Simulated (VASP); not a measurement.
# MoS2 (R3m) in VASP: notebook

Runs on MoS2. Level: r2SCAN. Tasks: single point.

Everything below comes from runs of VASP 6.6.1. Logs are shortened: lines on timing, memory, paths and dates and some standing lists are left out, and cuts for length are marked.

## 1. The cell of the first run

The structure is trigonal, space group R3m (No. 160). The conventional cell has a = 3.149 Å, b = 3.149 Å, c = 17.756 Å, α = 90.00°, β = 90.00°, γ = 120.00°. Within 3.2 Å of Mo (site symmetry 3m) lie 6 S at 2.39 Å and 6 Mo at 3.15 Å. Within 3.2 Å of S (site symmetry 3m) lie 3 Mo at 2.39 Å and 7 S at 3.11 to 3.15 Å. S (site symmetry 3m) has 3 Mo at 2.39 Å and 7 S at 3.11 to 3.15 Å within 3.2 Å.

## 2. Single point, r2SCAN

Contents of POSCAR:

```
MoS2
1.0
    1.5746108250      0.9091019837      5.9188042178
   -1.5746108250      0.9091019837      5.9188042178
    0.0000000000     -1.8182039674      5.9188042178
Mo S
1 2
Direct
    0.0000753833      0.0000753833      0.0000753833
    0.2460269852      0.2460269852      0.2460269852
    0.4208976314      0.4208976314      0.4208976314
```

Contents of INCAR.step1:

```
PREC = Accurate
ENCUT = 520
ISMEAR = 0
SIGMA = 0.01
LREAL = F
LASPH = T
NELM = 100
NBANDS = 20
GGA = PE
ALGO = Normal
EDIFF = 1E-4
LWAVE = T
LCHARG = F
```

Contents of INCAR.step2:

```
PREC = Accurate
ENCUT = 520
EDIFF = 1E-7
ISMEAR = 0
SIGMA = 0.01
LREAL = F
LASPH = T
NELM = 100
ALGO = Normal
ISIF = 2
LWAVE = F
LCHARG = F
METAGGA = R2SCAN
LMIXTAU = T
NBANDS = 20
ISTART = 1
```

Contents of KPOINTS:

```
regular mesh
0
Gamma
  8 8 8
```

Potentials or basis: VASP PAW PBE potentials, release 64 (Mo_sv, S).

On the command line:

```console
cat potpaw_PBE.64/Mo_sv/POTCAR potpaw_PBE.64/S/POTCAR > POTCAR
cp INCAR.step1 INCAR
mpirun -np 1 vasp_std > vasp.out
cp INCAR.step2 INCAR
mpirun -np 1 vasp_std > vasp.out
```

OUTCAR:

```text
PREC = Accurate
   ENCUT = 520
   EDIFF = 1E-7
   ISMEAR = 0
   LREAL = F
   LASPH = T
   NELM = 100
   ISIF = 2
   METAGGA = R2SCAN
   ISTART = 1

 ion  position               nearest neighbor table
   1  0.000  0.000  0.000-   2 2.39   2 2.39   2 2.39   3 2.39   3 2.39   3 2.39
   2  0.246  0.246  0.246-   1 2.39   1 2.39   1 2.39
   3  0.421  0.421  0.421-   1 2.39   1 2.39   1 2.39

  LATTYP: Found a trigonal (rhomboedric) cell.
 ALAT       =     6.1917775344
 COS(alpha) =     0.8706561532

  Lattice vectors:

 A1 = (   1.5746108250,   0.9091019837,   5.9188042178)
 A2 = (  -1.5746108250,   0.9091019837,   5.9188042178)
 A3 = (   0.0000000000,  -1.8182039674,   5.9188042178)

Analysis of symmetry for initial positions (statically):
=====================================================================
 Subroutine PRICEL returns:
 Original cell was already a primitive cell.

 Routine SETGRP: Setting up the symmetry group for a
 trigonal (rhombohedral) supercell.

 Subroutine GETGRP returns: Found  6 space group operations
 (whereof  6 operations were pure point group operations)
 out of a pool of 12 trial point group operations.

The static configuration has the point symmetry C_3v.

Analysis of symmetry for dynamics (positions and initial velocities):
=====================================================================
 Subroutine PRICEL returns:
 Original cell was already a primitive cell.

 Routine SETGRP: Setting up the symmetry group for a
 trigonal (rhombohedral) supercell.

 Subroutine GETGRP returns: Found  6 space group operations
 (whereof  6 operations were pure point group operations)
 out of a pool of 12 trial point group operations.

The dynamic configuration has the point symmetry C_3v.

 Subroutine INISYM returns: Found  6 space group operations
 (whereof  6 operations are pure point group operations),
 and found     1 'primitive' translations

----------------------------------------------------------------------------------------

                                     Primitive cell

  volume of cell :      50.8360

  direct lattice vectors                    reciprocal lattice vectors
     1.574610825  0.909101984  5.918804218     0.317538780  0.183331100  0.056317682
    -1.574610825  0.909101984  5.918804218    -0.317538780  0.183331100  0.056317682
     0.000000000 -1.818203967  5.918804218     0.000000000 -0.366662200  0.056317682

  length of vectors
     6.191777534  6.191777534  6.191777534     0.370962060  0.370962060  0.370962060

  position of ions in fractional coordinates (direct lattice)
     0.000075383  0.000075383  0.000075383
     0.246026985  0.246026985  0.246026985
     0.420897631  0.420897631  0.420897631

  ion indices of the primitive-cell ions
   primitive index   ion index
                 1           1
                 2           2
                 3           3

----------------------------------------------------------------------------------------

 KPOINTS: regular mesh

Automatic generation of k-mesh.
 Grid dimensions read from file:
 generate k-points for:    8    8    8

 Generating k-lattice:

  Cartesian coordinates                     Fractional coordinates (reciprocal lattice)
     0.039692347  0.022916387  0.007039710     0.125000000 -0.000000000  0.000000000
    -0.039692347  0.022916387  0.007039710    -0.000000000  0.125000000  0.000000000
     0.000000000 -0.045832775  0.007039710     0.000000000  0.000000000  0.125000000

  Length of vectors
     0.046370258  0.046370258  0.046370258

  Shift w.r.t. Gamma in fractional coordinates (k-lattice)
     0.000000000  0.000000000  0.000000000

 Subroutine IBZKPT returns following result:
 ===========================================

 Found     65 irreducible k-points:

 Following reciprocal coordinates:
            Coordinates               Weight
  0.000000  0.000000  0.000000      1.000000
  0.125000  0.000000  0.000000      6.000000
  0.250000  0.000000  0.000000      6.000000
  0.375000  0.000000  0.000000      6.000000
  0.500000  0.000000  0.000000      3.000000
  0.125000  0.125000  0.000000      6.000000
[... 16 lines left out ...]
  0.250000  0.125000  0.125000      6.000000
  0.375000  0.125000  0.125000      6.000000
 [... further k-points ...]
   k-points           NKPTS =     65   k-points in BZ     NKDIM =     65   number of bands    NBANDS=     20
   number of dos      NEDOS =    301   number of ions     NIONS =      3
   total plane-waves  NPLWV = 110592
   dimension x,y,z NGX =    48 NGY =   48 NGZ =   48
   dimension x,y,z NGXF=    96 NGYF=   96 NGZF=   96
   ions per type =               1   2
   NGX,Y,Z   is equivalent  to a cutoff of  12.89, 12.89, 12.89 a.u.
   NGXF,Y,Z  is equivalent  to a cutoff of  25.78, 25.78, 25.78 a.u.
 SYSTEM =  unknown system
   PREC   = accura    normal or accurate (medium, high low for compatibility)
   ISTART =      1    job   : 0-new  1-cont  2-samecut
   ICHARG =      0    charge: 1-file 2-atom 10-const
   ISPIN  =      1    spin polarized calculation?
   LNONCOLLINEAR =      F non collinear calculations
   LSORBIT =      F    spin-orbit coupling
   LASPH  =      T    aspherical Exc in radial PAW
   ENCUT  =  520.0 eV  38.22 Ry    6.18 a.u.  11.51 11.51 11.51*2*pi/ulx,y,z
   NELM   =    100;   NELMIN=  2; NELMDL=  0     # of ELM steps
   EDIFF  = 0.1E-06   stopping-criterion for ELM
   LREAL  =      F    real-space projection
   EDIFFG = 0.1E-05   stopping-criterion for IOM
   NSW    =      0    number of steps for IOM
   IBRION =     -1    ionic relax: 0-MD 1-quasi-New 2-CG
   NFREE  =      0    steps in history (QN), initial steepest desc. (CG)
   ISIF   =      2    stress and relaxation
   ISYM   =      2    0-nonsym 1-usesym 2-fastsym
   POTIM  = 0.5000    time-step for ionic-motion
   TEBEG  =    0.0;   TEEND  =   0.0 temperature during run
   PSTRESS=    0.0 pullay stress
   NELECT =      26.0000    total number of electrons
   NUPDOWN=      -1.0000    fix difference up-down
   EMIN   =  10.00;   EMAX   =-10.00  energy-range for DOS
   EFERMI =   0.00;   METHOD = LEGACY
   ISMEAR =     0;   SIGMA  =   0.01  broadening in eV -4-tet -1-fermi 0-gaus
   EFERMI_NEDOS =   21; number of points for ismear=-14 and -15
   IALGO  =     38    algorithm
   IMIX   =      4    mixing-type and parameters
     AMIX     =   0.40;   BMIX     =  1.00
     AMIX_MAG =   1.60;   BMIX_MAG =  1.00
  volume/ion in A,a.u.               =      16.95       114.35
  Fermi-wavevector in a.u.,A,eV,Ry     =   1.309209  2.474046 23.320763  1.714028
  Thomas-Fermi vector in A             =   2.439823
   LORBIT       =      0    0 simple, 1 ext, 2 COOP (PROOUT), +10 PAW based schemes
   METAGGA = R2SCAN    functional components
   LHFCALC =     F    Hartree Fock is set to
   AEXX    =    0.0000 exact exchange contribution
   IVDW    =     0    specifies the selected vdW correction
   LEPSILON=     F    determine dielectric tensor
   LRPA    =     F    only Hartree local field effects (RPA)
 non-spin polarized calculation
 Gauss-broadening in eV      SIGMA  =   0.01
  energy-cutoff  :      520.00
  volume of cell :       50.84
 maximum number of plane-waves:      1387
 NGX is ok and might be reduce to    48

 number of electron      26.0000000 magnetization

 Free energy of the ion-electron system (eV)
  ---------------------------------------------------
  ext. energy  EPLUGINS =         0.00000000
  ---------------------------------------------------
  free energy    TOTEN  =       -44.96525649 eV

  energy without entropy =      -44.96525649  energy(sigma->0) =      -44.96525649

 E-fermi :   8.4148     XC(G=0): -11.8524

 val. band max:        8.3028709211   @ k =   0.5000   0.5000   0.5000
 cond. band min:       9.2381294500   @ k =  -0.2500   0.1250  -0.0000
 fundamental gap:      0.9352585289
 Fermi energy:         8.4148062389

 k-point     1 :       0.0000    0.0000    0.0000
  band No.  band energies     occupation
      1     -55.3725      2.00000
      2     -28.8169      2.00000
      3     -28.5627      2.00000
      4     -28.5627      2.00000
      5      -7.7948      2.00000
      6      -5.8163      2.00000
[... 12 lines left out ...]
     19      16.8161      0.00000
     20      18.0525      0.00000

 k-point     2 :       0.1250    0.0000    0.0000
  band No.  band energies     occupation
      1     -55.3655      2.00000
      2     -28.8032      2.00000
      3     -28.6301      2.00000
      4     -28.5779      2.00000
      5      -7.5387      2.00000
      6      -5.7497      2.00000
[... 12 lines left out ...]
     19      17.4922      0.00000
     20      17.9571      0.00000

 k-point     3 :       0.2500    0.0000    0.0000
  band No.  band energies     occupation
      1     -55.3485      2.00000
      2     -28.7901      2.00000
      3     -28.7700      2.00000
      4     -28.6144      2.00000
      5      -6.8565      2.00000
      6      -5.5726      2.00000
[... 12 lines left out ...]
     19      16.8701      0.00000
     20      17.8662      0.00000

 k-point     4 :       0.3750    0.0000    0.0000
  band No.  band energies     occupation
      1     -55.3315      2.00000
      2     -28.9464      2.00000
      3     -28.7367      2.00000
      4     -28.6506      2.00000
      5      -6.0316      2.00000
      6      -5.3715      2.00000
[... 12 lines left out ...]
     19      15.8043      0.00000
     20      16.3210      0.00000

 k-point     5 :       0.5000    0.0000    0.0000
  band No.  band energies     occupation
      1     -55.3244      2.00000
      2     -29.0101      2.00000
      3     -28.7228      2.00000
      4     -28.6655      2.00000
      5      -5.6086      2.00000
      6      -5.2918      2.00000
[... 12 lines left out ...]
     19      15.2283      0.00000
     20      16.2172      0.00000

 k-point     6 :       0.1250    0.1250    0.0000
  band No.  band energies     occupation
      1     -55.3655      2.00000
      2     -28.8032      2.00000
      3     -28.6301      2.00000
      4     -28.5779      2.00000
      5      -7.5242      2.00000
      6      -5.7770      2.00000
[... 12 lines left out ...]
     19      17.5475      0.00000
     20      17.9641      0.00000

 k-point     7 :       0.2500    0.1250    0.0000
  band No.  band energies     occupation
      1     -55.3535      2.00000
      2     -28.7798      2.00000
      3     -28.7363      2.00000
      4     -28.6112      2.00000
      5      -7.0415      2.00000
      6      -5.6697      2.00000
[... 12 lines left out ...]
     19      17.3506      0.00000
     20      17.8698      0.00000
[... 277 lines left out ...]
 k-point    20 :      -0.3750    0.3750    0.0000
  band No.  band energies     occupation
      1     -55.3194      2.00000
      2     -28.9333      2.00000
      3     -28.8025      2.00000
      4     -28.7131      2.00000
      5      -5.2808      2.00000
      6      -5.2446      2.00000
[... 12 lines left out ...]
     19      16.1155      0.00000
     20      17.5382      0.00000

 k-point    21 :       0.5000    0.5000    0.0000
  band No.  band energies     occupation
      1     -55.3244      2.00000
      2     -29.0101      2.00000
      3     -28.7228      2.00000
      4     -28.6656      2.00000
      5      -5.4776      2.00000
      6      -5.4432      2.00000
[... 12 lines left out ...]
     19      15.9313      0.00000
     20      16.7215      0.00000

 k-point    22 :       0.1250    0.1250    0.1250
  band No.  band energies     occupation
      1     -55.3725      2.00000
      2     -28.8169      2.00000
      3     -28.5627      2.00000
      4     -28.5627      2.00000
      5      -7.7505      2.00000
      6      -5.9033      2.00000
[... 12 lines left out ...]
     19      16.9154      0.00000
     20      18.2413      0.00000

 k-point    23 :       0.2500    0.1250    0.1250
  band No.  band energies     occupation
      1     -55.3655      2.00000
      2     -28.8032      2.00000
      3     -28.6301      2.00000
      4     -28.5779      2.00000
      5      -7.4685      2.00000
      6      -5.8766      2.00000
[... 12 lines left out ...]
     19      17.6718      0.00000
     20      17.9685      0.00000

 k-point    24 :       0.3750    0.1250    0.1250
  band No.  band energies     occupation
      1     -55.3485      2.00000
      2     -28.7901      2.00000
      3     -28.7701      2.00000
      4     -28.6144      2.00000
      5      -6.7749      2.00000
      6      -5.6946      2.00000
[... 12 lines left out ...]
     19      17.1029      0.00000
     20      17.5289      0.00000

 [... further k-points ...]

------------------------ aborting loop because EDIFF is reached ----------------------------------------

  FORCE on cell =-STRESS in cart. coord.  units (eV):
  Direction    XX          YY          ZZ          XY          YZ          ZX
  --------------------------------------------------------------------------------------
  -------------------------------------------------------------------------------------
  Total        1.6143271      1.6143271      1.5857770      0.0000000      0.0000000      0.0000000
  in kB       50.8781198     50.8781198     49.9783190      0.0000000      0.0000000      0.0000000
  external PRESSURE =      50.5781862 kB  Pullay stress =       0.0000000 kB

 VOLUME and BASIS-vectors are now :
 -----------------------------------------------------------------------------
  energy-cutoff  :      520.00
  volume of cell :       50.84
      direct lattice vectors                 reciprocal lattice vectors
     1.574610825  0.909101984  5.918804218     0.317538780  0.183331100  0.056317682
    -1.574610825  0.909101984  5.918804218    -0.317538780  0.183331100  0.056317682
     0.000000000 -1.818203967  5.918804218     0.000000000 -0.366662200  0.056317682

 POSITION                                       TOTAL-FORCE (eV/Angst)
 -----------------------------------------------------------------------------------
      0.00000      0.00000      0.00134         0.000000     -0.000000     -0.000188
      0.00000      0.00000      4.36856         0.000000      0.000000     -0.002046
      0.00000      0.00000      7.47363         0.000000      0.000000      0.002234
 -----------------------------------------------------------------------------------
    total drift:                                0.000000      0.000000      0.000010

  FREE ENERGIE OF THE ION-ELECTRON SYSTEM (eV)
  ---------------------------------------------------
  free  energy   TOTEN  =       -44.9652564897 eV

  energy  without entropy=      -44.9652564897  energy(sigma->0) =      -44.96525649
```

Run time: 9.9 min. Hardware: 1 thread of Intel Xeon Platinum 8259CL at 2.50GHz (Skylake/Cascade Lake), shared host; peak memory 0.38 GiB.

What came out:

| Quantity | Value |
| --- | --- |
| Free energy | -44.9653 eV |
| Pressure | 5.1 GPa |
| Band gap on the k mesh | 0.94 eV (least direct gap 2.14 eV) |

Forces on the atoms (eV/Å):
```
Mo   0.000  0.000  0.000
S    0.000  0.000 -0.002
S    0.000  0.000  0.002
```

Stress tensor (GPa, compression positive):
```
5.09 0.00 0.00
0.00 5.09 0.00
0.00 0.00 5.00
```

Levels at points of the mesh, in eV from the valence-band top:
| k point | band 11 | band 12 | band 13 | band 14 | band 15 | band 16 |
| --- | --- | --- | --- | --- | --- | --- |
| (0.00, 0.00, 0.00) | -2.59 | -1.45 | -1.17 | 1.99 | 1.99 | 2.45 |
| (0.50, 0.00, 0.00) | -2.62 | -1.85 | -1.72 | 1.62 | 2.00 | 3.39 |
| (0.50, 0.50, 0.00) | -3.39 | -2.18 | -1.52 | 1.54 | 2.17 | 3.12 |
| (0.50, 0.50, 0.50) | -2.53 | -2.53 | 0.00 | 2.14 | 2.14 | 2.24 |

Caveat: the cell stands under pressure; the PAW data sets were made with another functional, which shifts forces and pressure a little.

(Part 1 of 2 ends here.)
